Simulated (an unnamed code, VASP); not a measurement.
**One calculation of Li, two programs**

The input POSCAR:

```
Li
1.0
    0.0000000000      2.0919000000      2.2020000000
    2.0919000000      0.0000000000      2.2020000000
    2.0919000000      2.0919000000      0.0000000000
Li
1
Direct
    0.0000000000      0.0000000000      0.0000000000
```

File INCAR.step1:

```
SYSTEM = Li
ALGO = Normal
EDIFF = 1E-5
ENCUT = 830
GGA = PE
GGA_COMPAT = .False.
ISMEAR = 0
LASPH = .True.
LCHARG = .False.
LREAL = .False.
LWAVE = .True.
NBANDS = 8
NELM = 120
PREC = Accurate
SIGMA = 0.15
```

Contents of INCAR.step2:

```
SYSTEM = Li
ALGO = Normal
EDIFF = 1E-6
ENCUT = 830
GGA_COMPAT = .False.
ISIF = 2
ISMEAR = 0
ISTART = 1
LASPH = .True.
LCHARG = .True.
LELF = .True.
LMIXTAU = .True.
LREAL = .False.
LVHAR = .True.
LWAVE = .False.
METAGGA = R2SCAN
NBANDS = 8
NELM = 120
PREC = Accurate
SIGMA = 0.15
```

KPOINTS

```
k-points
0
Gamma
  18 18 18
  0 0 0
```

Input for the unnamed code:

```yaml
crystal:
  lattice:
    - [0.0, 2.0919, 2.202]
    - [2.0919, 0.0, 2.202]
    - [2.0919, 2.0919, 0.0]
  atoms:
    - { symbol: Li, position: [0.0, 0.0, 0.0] }
basis:
  ecutwfc: 500
kpoints:
  mp_grid: { grid: [18, 18, 18] }
hamiltonian:
  xc: r2scan
scf:
  occupations: { method: gaussian, width: 0.15 }
output:
  forces: true
  stress: true
  eigenvalues: true
```

Change from the starting cell: strain -0.050 along x and y, +0.000 along z, atoms carried along.

Alike in both runs: task single point; functional r2SCAN; k mesh 18 × 18 × 18; occupations gaussian, width 0.15 eV; no spin polarisation.

|  | VASP | unnamed code |
| --- | --- | --- |
| version | VASP 6.6.1 | unnamed code |
| potentials or method | VASP PAW PBE potentials, release 64 (Li_sv) | scalar-relativistic, plane waves, PAW |
| plane-wave cutoff (eV) | 830 | 500 |
| valence electrons in the cell | 3 | 3 |

```csv
,VASP,unnamed code,unnamed code less VASP
gap on the k mesh at the Fermi level (eV),none,none,-
pressure (GPa),1.0,1.3,+0.22
"traceless stress, the component that is largest in VASP (GPa)",-0.18,-0.26,-0.082
```

VASP's potentials were made for PBE, not for r2SCAN. A gap of «none» marks a metal or a gap that the smearing closes.
